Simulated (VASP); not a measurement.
Input of a VASP 6.6.1 run:

POSCAR

```
HfB2
1.0
    3.1132700000      0.0117400000      0.0271500000
   -1.5464600000      2.7531700000     -0.0135300000
    0.0300800000      0.0000600000      3.4456400000
Hf B
1 2
Direct
    0.0136900000      0.0382300000      0.0214300000
    0.3287387940      0.6857600225      0.4981609758
    0.6644900000      0.3069900000      0.4705400000
```

The input INCAR.step1:

```
PREC = Accurate
ENCUT = 520
ISMEAR = -1
SIGMA = 0.1
LREAL = F
LASPH = T
NELM = 80
NBANDS = 15
GGA = PE
ALGO = Normal
EDIFF = 1E-4
LWAVE = T
LCHARG = F
```

Contents of INCAR.step2:

```
PREC = Accurate
ENCUT = 520
EDIFF = 1E-6
ISMEAR = -1
SIGMA = 0.1
LREAL = F
LASPH = T
NELM = 80
ALGO = Normal
ISIF = 2
LWAVE = F
LCHARG = T
METAGGA = R2SCAN
LMIXTAU = T
LELF = T
LVHAR = T
NBANDS = 15
ISTART = 1
```

The input KPOINTS:

```
Automatic mesh
0
Gamma
  7 7 6
```

Potentials or basis: VASP PAW PBE potentials, release 64 (Hf_pv, B).

Launch:

```bash
$ cat potpaw_PBE.64/Hf_pv/POTCAR potpaw_PBE.64/B/POTCAR > POTCAR
$ cp INCAR.step1 INCAR
$ mpirun -np 1 vasp_std > vasp.out
$ cp INCAR.step2 INCAR
$ mpirun -np 1 vasp_std > vasp.out
```

Task: Estimate the largest force.

Result: 3.183 eV/Å.

Task: What does it give for the pressure?

Result: 4.8 GPa.

Forces in eV/Å, atoms in the order of the input:
```
Hf   0.491 -1.562 -2.220
B    0.630 -0.879  0.512
B   -1.121  2.441  1.708
```

Caveat: the stress differs along the axes, from -5 to 11 GPa; the PAW data sets were made with another functional, which shifts forces and pressure a little.

Cost: the r2SCAN single point behind this (3 atoms in its input) took 3.4 min (wall time) on one MPI rank of AMD EPYC 7R13 (Zen 3). The host was shared, so the time is rough.
